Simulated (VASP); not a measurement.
# AcAs (F-43m) in VASP: notebook, part 2 of 2

VASP 6.6.1. Earlier steps stand in the parts before.

## Step 3: Single point, PBE (43.83 Å³/atom)

This run uses another cell than the first one, of 43.83 Å³/atom.

INCAR

```
SYSTEM = AcAs
PREC     = Accurate       ! precision mode
ENCUT    = 500            ! plane-wave cutoff, eV
EDIFF    = 1E-6           ! SCF threshold, eV
ISMEAR   = 0              ! smearing method
SIGMA    = 0.05           ! smearing width, eV
LREAL    = .FALSE.        ! projectors in reciprocal space
LASPH    = .TRUE.         ! aspherical terms in the spheres
NELM     = 200            ! most SCF steps
ALGO     = Normal         ! electronic algorithm
ISIF     = 2              ! what is computed and relaxed
LWAVE    = .FALSE.        ! write WAVECAR
LCHARG   = .TRUE.         ! write CHGCAR
GGA      = PE             ! functional
LELF     = .TRUE.         ! ELF
LVHAR    = .TRUE.       
NBANDS   = 15             ! bands
GGA_COMPAT= .FALSE.      
LMAXMIX  = 6              ! l up to which the mixer works
```

KPOINTS

```
regular mesh
0
G
  6 6 6
  0 0 0
```

POSCAR

```
AcAs
1.0
    0.0000000000      3.5258435253      3.5258435253
    3.5258435253      0.0000000000      3.5258435253
    3.5258435253      3.5258435253      0.0000000000
Ac As
1 1
Direct
    0.0000000000      0.0000000000      0.0000000000
    0.2500000000      0.2500000000      0.2500000000
```

Potentials or basis: VASP PAW PBE potentials, release 64 (Ac, As).

Started as:

```sh
cat potpaw_PBE.64/Ac/POTCAR potpaw_PBE.64/As/POTCAR > POTCAR
mpirun -np 1 vasp_std > vasp.out
```

OUTCAR:

```text
SYSTEM = AcAs
   PREC = Accurate
   ENCUT = 500
   EDIFF = 1E-6
   ISMEAR = 0
   LREAL = .FALSE.
   LASPH = .TRUE.
   NELM = 200
   ISIF = 2
   GGA = PE

 ion  position               nearest neighbor table
   1  0.000  0.000  0.000-   2 3.05   2 3.05   2 3.05   2 3.05
   2  0.250  0.250  0.250-   1 3.05   1 3.05   1 3.05   1 3.05

  LATTYP: Found a face centered cubic cell.
 ALAT       =     7.0516870506

  Lattice vectors:

 A1 = (   0.0000000000,   3.5258435253,   3.5258435253)
 A2 = (   3.5258435253,   0.0000000000,   3.5258435253)
 A3 = (   3.5258435253,   3.5258435253,   0.0000000000)

Analysis of symmetry for initial positions (statically):
=====================================================================
 Subroutine PRICEL returns:
 Original cell was already a primitive cell.

 Routine SETGRP: Setting up the symmetry group for a
 face centered cubic supercell.

 Subroutine GETGRP returns: Found 24 space group operations
 (whereof 24 operations were pure point group operations)
 out of a pool of 48 trial point group operations.

The static configuration has the point symmetry T_d .

Analysis of symmetry for dynamics (positions and initial velocities):
=====================================================================
 Subroutine PRICEL returns:
 Original cell was already a primitive cell.

 Routine SETGRP: Setting up the symmetry group for a
 face centered cubic supercell.

 Subroutine GETGRP returns: Found 24 space group operations
 (whereof 24 operations were pure point group operations)
 out of a pool of 48 trial point group operations.

The dynamic configuration has the point symmetry T_d .

 Subroutine INISYM returns: Found 24 space group operations
 (whereof 24 operations are pure point group operations),
 and found     1 'primitive' translations

----------------------------------------------------------------------------------------

                                     Primitive cell

  volume of cell :      87.6636

  direct lattice vectors                    reciprocal lattice vectors
     0.000000000  3.525843525  3.525843525    -0.141810037  0.141810037  0.141810037
     3.525843525  0.000000000  3.525843525     0.141810037 -0.141810037  0.141810037
     3.525843525  3.525843525  0.000000000     0.141810037  0.141810037 -0.141810037

  length of vectors
     4.986295732  4.986295732  4.986295732     0.245622189  0.245622189  0.245622189

  position of ions in fractional coordinates (direct lattice)
     0.000000000  0.000000000  0.000000000
     0.250000000  0.250000000  0.250000000

  ion indices of the primitive-cell ions
   primitive index   ion index
                 1           1
                 2           2

----------------------------------------------------------------------------------------

 KPOINTS: regular mesh

Automatic generation of k-mesh.
 Grid dimensions read from file:
 generate k-points for:    6    6    6

 Generating k-lattice:

  Cartesian coordinates                     Fractional coordinates (reciprocal lattice)
    -0.023635006  0.023635006  0.023635006     0.166666667  0.000000000  0.000000000
     0.023635006 -0.023635006  0.023635006     0.000000000  0.166666667  0.000000000
     0.023635006  0.023635006 -0.023635006     0.000000000  0.000000000  0.166666667

  Length of vectors
     0.040937031  0.040937031  0.040937031

  Shift w.r.t. Gamma in fractional coordinates (k-lattice)
     0.000000000  0.000000000  0.000000000

 Subroutine IBZKPT returns following result:
 ===========================================

 Found     16 irreducible k-points:

 Following reciprocal coordinates:
            Coordinates               Weight
  0.000000  0.000000  0.000000      1.000000
  0.166667  0.000000  0.000000      8.000000
  0.333333  0.000000  0.000000      8.000000
  0.500000  0.000000  0.000000      4.000000
  0.166667  0.166667  0.000000      6.000000
  0.333333  0.166667  0.000000     24.000000
[... 8 lines left out ...]
 -0.333333  0.333333  0.166667     24.000000
 -0.333333  0.500000  0.166667     12.000000
   k-points           NKPTS =     16   k-points in BZ     NKDIM =     16   number of bands    NBANDS=     15
   number of dos      NEDOS =    301   number of ions     NIONS =      2
   total plane-waves  NPLWV =  46656
   dimension x,y,z NGX =    36 NGY =   36 NGZ =   36
   dimension x,y,z NGXF=    72 NGYF=   72 NGZF=   72
   ions per type =               1   1
   NGX,Y,Z   is equivalent  to a cutoff of  12.00, 12.00, 12.00 a.u.
   NGXF,Y,Z  is equivalent  to a cutoff of  24.01, 24.01, 24.01 a.u.
 SYSTEM =  AcAs
   PREC   = accura    normal or accurate (medium, high low for compatibility)
   ISTART =      0    job   : 0-new  1-cont  2-samecut
   ICHARG =      2    charge: 1-file 2-atom 10-const
   ISPIN  =      1    spin polarized calculation?
   LNONCOLLINEAR =      F non collinear calculations
   LSORBIT =      F    spin-orbit coupling
   LASPH  =      T    aspherical Exc in radial PAW
   ENCUT  =  500.0 eV  36.75 Ry    6.06 a.u.   9.09  9.09  9.09*2*pi/ulx,y,z
   NELM   =    200;   NELMIN=  2; NELMDL= -5     # of ELM steps
   EDIFF  = 0.1E-05   stopping-criterion for ELM
   LREAL  =      F    real-space projection
   EDIFFG = 0.1E-04   stopping-criterion for IOM
   NSW    =      0    number of steps for IOM
   IBRION =     -1    ionic relax: 0-MD 1-quasi-New 2-CG
   NFREE  =      0    steps in history (QN), initial steepest desc. (CG)
   ISIF   =      2    stress and relaxation
   ISYM   =      2    0-nonsym 1-usesym 2-fastsym
   POTIM  = 0.5000    time-step for ionic-motion
   TEBEG  =    0.0;   TEEND  =   0.0 temperature during run
   PSTRESS=    0.0 pullay stress
   NELECT =      16.0000    total number of electrons
   NUPDOWN=      -1.0000    fix difference up-down
   EMIN   =  10.00;   EMAX   =-10.00  energy-range for DOS
[... 5 lines left out ...]
     AMIX     =   0.40;   BMIX     =  1.00
     AMIX_MAG =   1.60;   BMIX_MAG =  1.00
  volume/ion in A,a.u.               =      43.83       295.79
  Fermi-wavevector in a.u.,A,eV,Ry     =   0.928628  1.754853 11.732984  0.862350
  Thomas-Fermi vector in A             =   2.054825
   LORBIT       =      0    0 simple, 1 ext, 2 COOP (PROOUT), +10 PAW based schemes
   GGA     = PE    functional components
   LHFCALC =     F    Hartree Fock is set to
   AEXX    =    0.0000 exact exchange contribution
   IVDW    =     0    specifies the selected vdW correction
   LEPSILON=     F    determine dielectric tensor
   LRPA    =     F    only Hartree local field effects (RPA)
 non-spin polarized calculation
 Gauss-broadening in eV      SIGMA  =   0.05
  energy-cutoff  :      500.00
  volume of cell :       87.66
 maximum number of plane-waves:      2252
   NGX = 19   NGY = 19   NGZ = 19

 number of electron      16.0000000 magnetization

 Free energy of the ion-electron system (eV)
  ---------------------------------------------------
  ext. energy  EPLUGINS =         0.00000000
  ---------------------------------------------------
  free energy    TOTEN  =       -10.79873266 eV

  energy without entropy =      -10.79873266  energy(sigma->0) =      -10.79873266

 E-fermi :   2.8547     XC(G=0):  -8.0147

 val. band max:        2.5822187444   @ k =  -0.3333   0.5000   0.1667
 cond. band min:       3.6820117232   @ k =   0.0000   0.0000   0.0000
 fundamental gap:      1.0997929788
 Fermi energy:         2.8547151377

 k-point     1 :       0.0000    0.0000    0.0000
  band No.  band energies     occupation
      1     -32.1120      2.00000
      2     -11.8103      2.00000
      3     -11.8103      2.00000
      4     -11.8103      2.00000
      5      -6.5136      2.00000
      6       1.4463      2.00000
      7       1.4463      2.00000
      8       1.4463      2.00000
      9       3.6820      0.00000
     10       5.7745      0.00000
     11       5.7745      0.00000
     12       7.2678      0.00000
     13       7.2678      0.00000
     14       7.2678      0.00000
     15       8.7310      0.00000
[... 253 lines left out ...]
 k-point    16 :      -0.3333    0.5000    0.1667
  band No.  band energies     occupation
      1     -32.1047      2.00000
      2     -12.1257      2.00000
      3     -11.9280      2.00000
      4     -11.8989      2.00000
      5      -5.7176      2.00000
      6       0.9569      2.00000
      7       1.9477      2.00000
      8       2.5822      2.00000
      9       4.0733      0.00000
     10       5.4989      0.00000
     11       6.6110      0.00000
     12       6.8425      0.00000
     13       7.9944      0.00000
     14       8.0544      0.00000
     15       8.2526      0.00000

------------------------ aborting loop because EDIFF is reached ----------------------------------------

  FORCE on cell =-STRESS in cart. coord.  units (eV):
  Direction    XX          YY          ZZ          XY          YZ          ZX
  --------------------------------------------------------------------------------------
  -------------------------------------------------------------------------------------
  Total        0.0103995      0.0103995      0.0103995      0.0000000      0.0000000     -0.0000000
  in kB        0.1900660      0.1900660      0.1900660      0.0000000      0.0000000     -0.0000000
  external PRESSURE =       0.1900660 kB  Pullay stress =       0.0000000 kB

 VOLUME and BASIS-vectors are now :
 -----------------------------------------------------------------------------
  energy-cutoff  :      500.00
  volume of cell :       87.66
      direct lattice vectors                 reciprocal lattice vectors
     0.000000000  3.525843525  3.525843525    -0.141810037  0.141810037  0.141810037
     3.525843525  0.000000000  3.525843525     0.141810037 -0.141810037  0.141810037
     3.525843525  3.525843525  0.000000000     0.141810037  0.141810037 -0.141810037

 POSITION                                       TOTAL-FORCE (eV/Angst)
 -----------------------------------------------------------------------------------
      0.00000      0.00000      0.00000         0.000000      0.000000      0.000000
      1.76292      1.76292      1.76292        -0.000000     -0.000000     -0.000000
 -----------------------------------------------------------------------------------
    total drift:                               -0.000000     -0.000000      0.000000

  FREE ENERGIE OF THE ION-ELECTRON SYSTEM (eV)
  ---------------------------------------------------
  free  energy   TOTEN  =       -10.7987326636 eV

  energy  without entropy=      -10.7987326636  energy(sigma->0) =      -10.79873266
```

Run time: 43 s. Hardware: 1 thread of AMD EPYC 7R43 (Zen 3), shared host; peak memory 0.18 GiB.

What came out:

| Property | Result |
| --- | --- |
| Free energy | -10.7987 eV |
| Pressure | 0.0 GPa |
| Band gap on the k mesh | 1.10 eV (least direct gap 1.49 eV) |

Caveat: spin-orbit coupling is left out, which moves the levels of the heavy elements. A k mesh can miss the band edges.
